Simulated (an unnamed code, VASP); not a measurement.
## Si2Bi2S: VASP beside the unnamed code

INCAR

```
SYSTEM = Si2Bi2S
PREC = Accurate
ENCUT = 600
EDIFF = 1E-6
ISMEAR = 0
SIGMA = 0.1
LREAL = .False.
LASPH = .True.
NELM = 80
ALGO = Normal
ISIF = 3
LWAVE = .False.
LCHARG = .False.
GGA = PE
IBRION = 2
NSW = 90
EDIFFG = -0.04
```

Contents of KPOINTS:

```
Automatic mesh
0
Gamma
  6 6 4
  0 0 0
```

File POSCAR:

```
Si2Bi2S
1.0
    4.4848385300      0.0000000000      0.0000000000
   -2.2424192600      3.8839841000      0.0000000000
    0.0000000000      0.0000000000      7.4198055600
Si Bi S
2 2 1
Direct
    0.6666666700      0.3333333300      0.3642716700
    0.3333333300      0.6666666700      0.6357283300
    0.6666666700      0.3333333300      0.7269212000
    0.3333333300      0.6666666700      0.2730788000
    0.0000000000      0.0000000000      0.0000000000
```

Input for the unnamed code:

```yaml
crystal:
  lattice:
    - [4.48483853, 0.0, 0.0]
    - [-2.24241926, 3.8839841, 0.0]
    - [0.0, 0.0, 7.41980556]
  atoms:
    - { symbol: Si, position: [0.66666667, 0.33333333, 0.36427167] }
    - { symbol: Si, position: [0.33333333, 0.66666667, 0.63572833] }
    - { symbol: Bi, position: [0.66666667, 0.33333333, 0.7269212] }
    - { symbol: Bi, position: [0.33333333, 0.66666667, 0.2730788] }
    - { symbol: S, position: [0.0, 0.0, 0.0] }
basis:
  ecutwfc: 420
kpoints:
  mp_grid: { grid: [6, 6, 4] }
hamiltonian:
  xc: pbe
scf:
  occupations: { method: gaussian, width: 0.1 }
  lower_state_search: "off"
output:
  forces: true
  stress: true
  eigenvalues: true
relax:
  adjacent_minimum: "off"
  f_tol: 0.04
  max_steps: 70
  cell: { stress_tol: 0.4 }
```

Change from the starting cell: species swapped into the LaAl2Ge2 type (P-3m1, No. 164).

Alike in both runs: task relaxation of cell and atoms; functional PBE; k mesh 6 × 6 × 4; occupations gaussian, width 0.1 eV; no spin polarisation.

```csv
,VASP,unnamed code
version,VASP 6.6.1,unnamed code
potentials or method,"VASP PAW PBE potentials, release 64 (Si, Bi_d, S)","scalar-relativistic, plane waves, PAW"
plane-wave cutoff (eV),600,420
valence electrons in the cell,44,44
```

|  | VASP | unnamed code | unnamed code less VASP |
| --- | --- | --- | --- |
| gap on the k mesh at the Fermi level, each at its own relaxed structure (eV) | none | none | - |
| relaxed volume (Å³/atom) | 23.55 | 23.58 | +0.030 |
| relaxed length of the cell vector where the two differ most in proportion (Å) | 9.486 | 9.501 | +0.0158 |

A gap of «none» marks a metal or a gap that the smearing closes.

Neither program's run includes spin-orbit coupling.

How long it took:

- unnamed code: 171 s of wall time on 1 thread of an Intel Xeon at 2.5 GHz (Skylake/Cascade Lake), started by `dft run input.yaml --threads 1 --pin off --max-ram 2560MiB --backend cpu --events-out ev --progress --plain --runs-dir out`.

Each run was timed once on a host shared with other jobs, which can slow it. The unnamed code's time covers its whole relaxation, of 14 steps. The unnamed code was a development build. These times show the scale of the cost.
